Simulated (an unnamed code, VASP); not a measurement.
Two plane-wave programs on K

File INCAR:

```
SYSTEM = K
  PREC = Accurate
  ENCUT = 600
  EDIFF = 1E-7
  ISMEAR = 0
  SIGMA = 0.1
  LREAL = .False.
  LASPH = .True.
  NELM = 60
  ALGO = Fast
  ISIF = 3
  LWAVE = .False.
  LCHARG = .False.
  GGA = PS
  IBRION = 2
  NSW = 100
  EDIFFG = -0.01
```

Contents of KPOINTS:

```
regular mesh
0
Gamma
  14 14 14
  0 0 0
```

The input POSCAR:

```
K
1.0
    4.3112069062      0.0000000000      0.0000000000
    0.0000000000      4.3112069062      0.0000000000
    0.0000000000      0.0000000000      4.3112069062
K
1
Direct
    0.0000000000      0.0000000000      0.0000000000
```

Input for the unnamed code:

```yaml
crystal:
  lattice:
    - [4.3112069062, 0.0, 0.0]
    - [0.0, 4.3112069062, 0.0]
    - [0.0, 0.0, 4.3112069062]
  atoms:
    - { symbol: K, position: [0.0, 0.0, 0.0] }
basis:
  ecutwfc: 420
kpoints:
  mp_grid: { grid: [14, 14, 14] }
hamiltonian:
  xc: pbesol
scf:
  occupations: { method: gaussian, width: 0.1 }
output:
  forces: true
  stress: true
  eigenvalues: true
relax:
  adjacent_minimum: "off"
  f_tol: 0.01
  max_steps: 80
  cell: { stress_tol: 0.05 }
```

Alike in both runs: task relaxation of cell and atoms; functional PBEsol; k mesh 14 × 14 × 14; occupations gaussian, width 0.1 eV; no spin polarisation.

```csv
,VASP,unnamed code
version,VASP 6.6.1,unnamed code
potentials or method,"VASP PAW PBE potentials, release 64 (K_sv)","scalar-relativistic, plane waves, PAW"
plane-wave cutoff (eV),600,420
valence electrons in the cell,9,9
```

```csv
,VASP,unnamed code,unnamed code less VASP
"gap on the k mesh at the Fermi level, each at its own relaxed structure (eV)",none,none,-
relaxed volume (Å³/atom),76.02,75.63,-0.391
relaxed length of the cell vector where the two differ most in proportion (Å),4.236,4.229,-0.0073
```

VASP's potentials were made for PBE, not for PBEsol. A gap of «none» marks a metal or a gap that the smearing closes.
